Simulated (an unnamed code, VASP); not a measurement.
# GdV2Si2: VASP beside the unnamed code

```xyz
5
Lattice="0.0000 4.2713 0.0000 4.2713 0.0000 0.0000 2.1356 2.1356 -4.9847" Properties=species:S:1:pos:R:3 pbc="T T T"
Si    2.1356    2.1356   -1.1664
Si    4.2713    4.2713   -3.8183
Gd    0.0000    0.0000    0.0000
V     2.1356    4.2713   -2.4923
V     4.2713    2.1356   -2.4923
```

Alike in both runs: task single point; functional r2SCAN; k mesh 5 × 5 × 5; occupations gaussian, width 0.0204 eV; collinear spin.

```csv
,VASP,unnamed code
version,VASP 6.6.1,unnamed code
potentials or method,"VASP PAW PBE potentials, release 64 (Si, Gd, V_sv), cutoff 520 eV",PAW plane waves
valence electrons in the cell,52,52
```

VASP gave:

| Quantity | Value |
| --- | --- |
| gap on the k mesh at the Fermi level (eV) | none |
| pressure (GPa) | -6.5 |
| traceless stress, the component that is largest in VASP (GPa) | 16.24 |
| rms of the force components (eV/Å) | 0.278 |
| net moment per atom (μB) | 1.47 |
| size of the moment on the site where the two differ most (μB) | 0.05 |

Problem. Estimate the unnamed code's values.

Solution. gap on the k mesh at the Fermi level (eV): none; pressure (GPa): -1.4; traceless stress, the component that is largest in VASP (GPa): 10.35; rms of the force components (eV/Å): 0.233; net moment per atom (μB): 1.52; size of the moment on the site where the two differ most (μB): 1.74.

VASP's potentials were made for PBE, not for r2SCAN. Site moments also hang on the region over which each program counts them. Atom by atom the forces differ by 0.044 eV/Å (rms over components). A gap of «none» marks a metal or a gap that the smearing closes. The unnamed code's warnings: stability check not made.

Neither program's run includes spin-orbit coupling.

Run times:

|  | VASP | unnamed code |
| --- | --- | --- |
| wall time | not given | 83 s |
| run on | 1 core | 1 thread |
| processor | Intel Xeon 6975P-C (Granite Rapids) | Intel Xeon Platinum 8259CL (Skylake/Cascade Lake) |
| launch command | `mpirun -np 1 vasp_std > vasp.out` | `dft run input.yaml --threads 1 --pin off --max-ram 2560MiB --backend cpu --events-out ev --progress --plain --runs-dir out` |

Each run was timed once on a shared host, so it is rough. A time includes anything else that the run computed. The unnamed code was a development build.
